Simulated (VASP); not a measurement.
Crystal: K2Nb2O.

```
K Nb O
1.0
     4.58189    0.00000    0.00000
    -2.29094    3.96803    0.00000
     0.00000    0.00000    7.07057
K Nb O
2 2 1
Direct
  0.66667 0.33333 0.74137
  0.33333 0.66667 0.25863
  0.66667 0.33333 0.35332
  0.33333 0.66667 0.64668
  0.00000 0.00000 0.00000
```

The cell was generated, and may not be a known phase.

| Item | Value |
| --- | --- |
| Program | VASP 6.6.1 |
| Task | relaxation of cell and atoms |
| Functional | PBE |
| Potentials or basis | VASP PAW PBE potentials, release 64 (K_sv, Nb_sv, O) |
| Cutoff | 600 eV |
| k mesh | 6 × 6 × 4 |
| Occupations | gaussian, width 0.1 eV |
| Spin | collinear spin, zero start |
| Starting moments | [0.0, 0.0, 0.0, 0.0, 0.0] μB |

At the start: pressure 0.5 GPa; volume 25.71 Å³/atom.

**Question.** How do energy, volume and symmetry change on relaxing?

**Answer.** Over 32 steps the energy falls by 2161.3 meV/atom and the volume is 22.29 Å³/atom (-13.3 %); space group P-3m1 (No. 164, to 0.1 Å) before and after; moment 0.00 μB per cell.

The path:
| step | energy change (eV) | largest force (eV/Å) | pressure (GPa) | volume (Å³) |
| --- | --- | --- | --- | --- |
| 1 | 0.0000 | 3.7358 | 0.52 | 128.55 |
| 2 | -1.7341 | 3.4802 | -1.91 | 130.09 |
| 3 | -4.7229 | 1.6873 | -3.26 | 134.34 |
| 4 | -5.0858 | 0.9573 | -3.18 | 135.94 |
| 5 | -6.3775 | 0.0794 | -1.98 | 128.62 |
| 6 | -6.9469 | 0.7147 | 0.98 | 121.29 |
| 7 | -6.9482 | 0.8274 | 1.74 | 120.34 |
| 8 | -7.3107 | 0.9465 | 0.38 | 124.85 |
| 9 | -8.1179 | 0.8883 | -2.49 | 137.70 |
| 10 | -8.5299 | 1.4654 | -9.13 | 160.47 |
| 11 | -8.5507 | 0.4036 | -5.45 | 148.82 |
| 12 | -8.6410 | 0.7437 | -7.46 | 155.03 |
| 13 | -8.7682 | 0.8300 | -7.81 | 154.87 |
| 14 | -9.0524 | 1.4498 | -9.14 | 153.88 |
| 15 | -8.7808 | 3.1267 | -12.99 | 149.82 |
| 16 | -9.0779 | 1.8222 | -9.77 | 153.41 |
| 17 | -9.4923 | 1.5219 | -9.17 | 147.22 |
| 18 | -10.4480 | 0.3294 | -5.77 | 129.35 |
| 19 | -9.7042 | 3.9641 | 15.66 | 96.87 |
| 20 | -10.7089 | 0.6012 | -2.30 | 119.59 |
| 21 | -10.7311 | 1.0095 | -0.55 | 115.97 |
| 22 | -10.7306 | 0.9292 | -0.91 | 116.67 |
| 23 | -10.7572 | 0.6019 | -0.86 | 115.66 |
| 24 | -10.7856 | 0.1825 | -0.79 | 113.21 |
| 25 | -10.7946 | 0.2077 | 0.02 | 112.02 |
| 26 | -10.7967 | 0.2270 | 0.53 | 111.20 |
| 27 | -10.8017 | 0.1690 | 0.33 | 111.32 |
| 28 | -10.8053 | 0.1113 | -0.13 | 111.57 |
| 29 | -10.8053 | 0.0989 | -0.09 | 111.55 |
| 30 | -10.8060 | 0.0446 | 0.03 | 111.43 |
| 31 | -10.8061 | 0.0377 | 0.08 | 111.39 |
| 32 | -10.8065 | 0.0079 | -0.01 | 111.45 |

Final structure:
```yaml
crystal:
  lattice:
    - [3.44989, 0.00000, 0.00000]
    - [-1.72494, 2.98769, 0.00000]
    - [0.00000, 0.00000, 10.81330]
  atoms:
    - { symbol: K, position: [0.66667, 0.33333, 0.86451] }
    - { symbol: K, position: [0.33333, 0.66667, 0.13549] }
    - { symbol: Nb, position: [0.66667, 0.33333, 0.42297] }
    - { symbol: Nb, position: [0.33333, 0.66667, 0.57703] }
    - { symbol: O, position: [0.00000, 0.00000, 0.00000] }
```

Caveat: a cell axis changed by over 15 % at a fixed basis, so the end point is rough.

Cost: the PBE cell relaxation behind this (5 atoms in its input) took 79 min of wall time on one MPI rank of Intel Xeon 6975P-C (Granite Rapids). The command was `mpirun -np 1 vasp_std > vasp.out`. The host was shared, so the time is rough.
